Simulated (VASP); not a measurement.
# LiNbO3 (R3c) in VASP: notebook, part 2 of 2

VASP 6.6.1. Earlier steps stand in the parts before.

## (5) Single point, PBE (10.55 Å³/atom)

The input, INCAR:

```
ALGO = Normal
EDIFF = 1E-6
ENCUT = 520
GGA = PE
ISIF = 2
ISMEAR = 0
LASPH = True
LCHARG = True
LELF = True
LREAL = False
LVHAR = True
LWAVE = False
NBANDS = 45
NELM = 100
PREC = Accurate
SIGMA = 0.05
```

The input, KPOINTS:

```
k-points
0
Gamma
  6 6 6
```

The input, POSCAR:

```
LiNbO3
1.0
    2.6225460033      1.5141276410      4.4280815084
   -2.6225460033      1.5141276410      4.4280815084
    0.0000000000     -3.0282552820      4.4280815084
Li Nb O
2 2 6
Direct
    0.2815913687      0.2815913687      0.2815913687
    0.7815913687      0.7815913687      0.7815913687
    0.0004900497      0.0004900497      0.0004900497
    0.5004900497      0.5004900497      0.5004900497
    0.1104619503      0.3580262714      0.7211003599
    0.7211003599      0.1104619503      0.3580262714
    0.3580262714      0.7211003599      0.1104619503
    0.2211003599      0.8580262714      0.6104619503
    0.8580262714      0.6104619503      0.2211003599
    0.6104619503      0.2211003599      0.8580262714
```

Started as:

```bash
cat potpaw_PBE.64/Li_sv/POTCAR potpaw_PBE.64/Nb_sv/POTCAR potpaw_PBE.64/O/POTCAR > POTCAR
mpirun -np 1 vasp_std > vasp.out
```

Run time: 92 s. Hardware: 1 thread of Intel Xeon 6975P-C (Granite Rapids), shared host; peak memory 0.3 GiB.

The run converged. Its results:

```
Free energy            : -79.8494 eV
Largest force          : 0.232 eV/Å
Band gap on the k mesh : 3.61 eV (least direct gap 3.68 eV)
```

Forces in eV/Å, atoms in the order of the input:
```
Li   0.000  0.000 -0.120
Li   0.000  0.000 -0.120
Nb   0.000  0.000 -0.108
Nb   0.000  0.000 -0.108
O   -0.073  0.206  0.076
O   -0.142 -0.167  0.076
O    0.215 -0.040  0.076
O   -0.215 -0.040  0.076
O    0.073  0.206  0.076
O    0.142 -0.167  0.076
```

Levels at points of the mesh, in eV from the valence-band top:
| k point | band 30 | band 31 | band 32 | band 33 | band 34 | band 35 | band 36 | band 37 | band 38 | band 39 |
| --- | --- | --- | --- | --- | --- | --- | --- | --- | --- | --- |
| (0.00, 0.00, 0.00) | -0.62 | -0.45 | -0.41 | -0.03 | -0.03 | 3.68 | 3.68 | 3.91 | 5.21 | 5.21 |
| (0.50, 0.00, 0.00) | -0.34 | -0.23 | -0.23 | -0.14 | -0.14 | 3.94 | 3.94 | 4.72 | 4.72 | 4.99 |
| (0.50, 0.50, 0.00) | -0.98 | -0.65 | -0.53 | -0.49 | -0.22 | 3.71 | 4.18 | 4.64 | 4.73 | 5.29 |
| (0.50, 0.50, 0.50) | -0.56 | -0.37 | -0.37 | -0.37 | -0.37 | 4.51 | 4.51 | 4.88 | 4.88 | 4.88 |

Caveat: the cutoff is under 1.25 times the usual one of these potentials, so pressure, stress and relaxed cells hold a basis-set (Pulay) error. A k mesh can miss the band edges.

## (6) Single point, PBE (10.55 Å³/atom)

The input, INCAR:

```
SYSTEM = LiNbO3
ALGO     = Normal         ! electronic algorithm
EDIFF    = 1E-6           ! SCF threshold, eV
ENCUT    = 520            ! plane-wave cutoff, eV
GGA      = PE             ! functional
ISIF     = 2              ! what is computed and relaxed
ISMEAR   = 0              ! smearing method
LASPH    = .TRUE.         ! aspherical terms in the spheres
LCHARG   = .TRUE.         ! write CHGCAR
LELF     = .TRUE.         ! ELF
LREAL    = .FALSE.        ! projectors in reciprocal space
LVHAR    = .TRUE.       
LWAVE    = .FALSE.        ! write WAVECAR
NBANDS   = 45             ! bands
NELM     = 60             ! most SCF steps
PREC     = Accurate       ! precision mode
SIGMA    = 0.05           ! smearing width, eV
```

The input, KPOINTS:

```
k-points
0
G
  6 6 6
  0 0 0
```

Changes to POSCAR since step 5:

```diff
@@ -2,5 +2,5 @@
 1.0
-    2.6225460033      1.5141276410      4.4280815084
-   -2.6225460033      1.5141276410      4.4280815084
-    0.0000000000     -3.0282552820      4.4280815084
+    2.5670568662      1.4820909727      4.6215840725
+   -2.5670568662      1.4820909727      4.6215840725
+    0.0000000000     -2.9641819454      4.6215840725
 Li Nb O
```

Potentials or basis: VASP PAW PBE potentials, release 64 (Li_sv, Nb_sv, O).

Started as:

```bash
cat potpaw_PBE.64/Li_sv/POTCAR potpaw_PBE.64/Nb_sv/POTCAR potpaw_PBE.64/O/POTCAR > POTCAR
mpirun -np 1 vasp_std > vasp.out
```

OUTCAR:

```text
SYSTEM = LiNbO3
   EDIFF = 1E-6
   ENCUT = 520
   GGA = PE
   ISIF = 2
   ISMEAR = 0
   LASPH = .TRUE.
   LREAL = .FALSE.
   NELM = 60
   PREC = Accurate

 ion  position               nearest neighbor table
   1  0.282  0.282  0.282-   8 2.06  10 2.06   9 2.06   5 2.24   7 2.24   6 2.24
   2  0.782  0.782  0.782-   7 2.06   6 2.06   5 2.06   9 2.24   8 2.24  10 2.24
   3  0.000  0.000  0.000-   5 1.86   6 1.86   7 1.86   9 2.14   8 2.14  10 2.14
   4  0.500  0.500  0.500-   9 1.86  10 1.86   8 1.86   5 2.14   7 2.14   6 2.14
   5  0.110  0.358  0.721-   3 1.86   2 2.06   4 2.14   1 2.24
   6  0.721  0.110  0.358-   3 1.86   2 2.06   4 2.14   1 2.24
   7  0.358  0.721  0.110-   3 1.86   2 2.06   4 2.14   1 2.24
   8  0.221  0.858  0.610-   4 1.86   1 2.06   3 2.14   2 2.24
   9  0.858  0.610  0.221-   4 1.86   1 2.06   3 2.14   2 2.24
  10  0.610  0.221  0.858-   4 1.86   1 2.06   3 2.14   2 2.24

  LATTYP: Found a trigonal (rhomboedric) cell.
 ALAT       =     5.4904839445
 COS(alpha) =     0.5628004335

  Lattice vectors:

 A1 = (   2.5670568662,   1.4820909727,   4.6215840725)
 A2 = (  -2.5670568662,   1.4820909727,   4.6215840725)
 A3 = (   0.0000000000,  -2.9641819454,   4.6215840725)

Analysis of symmetry for initial positions (statically):
=====================================================================
 Subroutine PRICEL returns:
 Original cell was already a primitive cell.

 Routine SETGRP: Setting up the symmetry group for a
 trigonal (rhombohedral) supercell.

 Subroutine GETGRP returns: Found  6 space group operations
 (whereof  3 operations were pure point group operations)
 out of a pool of 12 trial point group operations.

The static configuration has the point symmetry C_3 .
 The point group associated with its full space group is C_3v.

Analysis of symmetry for dynamics (positions and initial velocities):
=====================================================================
 Subroutine PRICEL returns:
[... 155 lines left out ...]
   LEPSILON=     F    determine dielectric tensor
   LRPA    =     F    only Hartree local field effects (RPA)
 non-spin polarized calculation
 Gauss-broadening in eV      SIGMA  =   0.05
  energy-cutoff  :      520.00
  volume of cell :      105.50
 maximum number of plane-waves:      2880
 NGX is ok and might be reduce to    42

 number of electron      68.0000002 magnetization

 Free energy of the ion-electron system (eV)
  ---------------------------------------------------
  ext. energy  EPLUGINS =         0.00000000
  ---------------------------------------------------
  free energy    TOTEN  =       -79.96967095 eV

  energy without entropy =      -79.96967095  energy(sigma->0) =      -79.96967095

 E-fermi :   3.9036     XC(G=0): -10.8295

 val. band max:        3.6038838582   @ k =   0.1667   0.1667   0.1667
 cond. band min:       7.3191938088   @ k =   0.5000   0.3333  -0.0000
 fundamental gap:      3.7153099506
 Fermi energy:         3.9035673193

 k-point     1 :       0.0000    0.0000    0.0000
  band No.  band energies     occupation
      1     -50.4729      2.00000
      2     -50.4570      2.00000
      3     -38.9913      2.00000
      4     -38.9888      2.00000
      5     -26.8143      2.00000
      6     -26.8143      2.00000
[... 1141 lines left out ...]
     44      13.2768      0.00000
     45      14.1488      0.00000

 [... further k-points ...]

------------------------ aborting loop because EDIFF is reached ----------------------------------------

  FORCE on cell =-STRESS in cart. coord.  units (eV):
  Direction    XX          YY          ZZ          XY          YZ          ZX
  --------------------------------------------------------------------------------------
  -------------------------------------------------------------------------------------
  Total        4.6059774      4.6059774      3.8741928      0.0000000      0.0000000      0.0000000
  in kB       69.9487444     69.9487444     58.8354875      0.0000000      0.0000000      0.0000000
  external PRESSURE =      66.2443255 kB  Pullay stress =       0.0000000 kB

 VOLUME and BASIS-vectors are now :
 -----------------------------------------------------------------------------
  energy-cutoff  :      520.00
  volume of cell :      105.50
      direct lattice vectors                 reciprocal lattice vectors
     2.567056866  1.482090973  4.621584073     0.194775584  0.112453736  0.072125342
    -2.567056866  1.482090973  4.621584073    -0.194775584  0.112453736  0.072125342
     0.000000000 -2.964181945  4.621584073     0.000000000 -0.224907472  0.072125342

 POSITION                                       TOTAL-FORCE (eV/Angst)
 -----------------------------------------------------------------------------------
      0.00000      0.00000      3.90419        -0.000000      0.000000      0.004841
      0.00000      0.00000     10.83657        -0.000000      0.000000      0.004841
      0.00000      0.00000      0.00679        -0.000000      0.000000     -0.397245
      0.00000      0.00000      6.93917        -0.000000      0.000000     -0.397245
     -0.63551     -1.44313      5.49778        -0.278259      0.336087      0.130801
      1.56754      0.17120      5.49778        -0.151930     -0.409023      0.130801
     -0.93203      1.27193      5.49778         0.430189      0.072936      0.130801
     -1.63503     -0.21016      7.80858        -0.430189      0.072936      0.130801
      0.63551      1.52105      7.80858         0.278259      0.336087      0.130801
      0.99951     -1.31089      7.80858         0.151930     -0.409023      0.130801
 -----------------------------------------------------------------------------------
    total drift:                                0.000000     -0.000000     -0.000466

  FREE ENERGIE OF THE ION-ELECTRON SYSTEM (eV)
  ---------------------------------------------------
  free  energy   TOTEN  =       -79.9696709536 eV

  energy  without entropy=      -79.9696709536  energy(sigma->0) =      -79.96967095
```

Wall time 1.9 min (1 thread of Intel Xeon 6975P-C (Granite Rapids), shared host); peak memory 0.32 GiB.

What came out:

```
Free energy            : -79.9697 eV
Largest force          : 0.456 eV/Å
Band gap on the k mesh : 3.72 eV (least direct gap 3.73 eV)
```

Forces in eV/Å, atoms in the order of the input:
```
Li   0.000  0.000  0.005
Li   0.000  0.000  0.005
Nb   0.000  0.000 -0.397
Nb   0.000  0.000 -0.397
O   -0.278  0.336  0.131
O   -0.152 -0.409  0.131
O    0.430  0.073  0.131
O   -0.430  0.073  0.131
O    0.278  0.336  0.131
O    0.152 -0.409  0.131
```

Levels at points of the mesh, in eV from the valence-band top:
```
           k point  band 31  band 32  band 33  band 34  band 35  band 36  band 37  band 38
(0.00, 0.00, 0.00)    -0.72    -0.49    -0.01    -0.01     3.73     3.73     4.21     5.31
(0.50, 0.00, 0.00)    -0.30    -0.30    -0.22    -0.22     3.99     3.99     4.84     4.84
(0.50, 0.50, 0.00)    -0.71    -0.64    -0.48    -0.20     3.81     4.26     4.73     4.79
(0.50, 0.50, 0.50)    -0.32    -0.32    -0.32    -0.32     4.75     4.75     4.97     4.97
```

Caveat: the cutoff is under 1.25 times the usual one of these potentials, so pressure, stress and relaxed cells hold a basis-set (Pulay) error.

## (7) Summary

| cell | gap on the mesh (eV) | largest force (eV/Å) |
| --- | --- | --- |
| a = 5.665 Å, angles 52.4°, 10 atoms | 3.65 | 0.73 |
| a = 5.395 Å, angles 57.8°, 10 atoms | 3.64 | 0.28 |
| a = 5.524 Å, angles 55.1°, 10 atoms | 3.72 | 0.51 |
| a = 5.365 Å, angles 58.5°, 10 atoms | 3.61 | 0.23 |
| a = 5.490 Å, angles 55.8°, 10 atoms | 3.72 | 0.46 |

Alike in all rows: task single point; level PBE; potentials or basis VASP PAW PBE potentials, release 64 (Li_sv, Nb_sv, O); no spin polarisation; k mesh 6 × 6 × 6; cutoff (eV) 520; smearing gaussian 0.05 eV.

Caveats: the cutoff is under 1.25 times the usual one of these potentials, so pressure, stress and relaxed cells hold a basis-set (Pulay) error.

Total energies depend on the potentials used, so only differences within one code and one set of settings carry meaning.
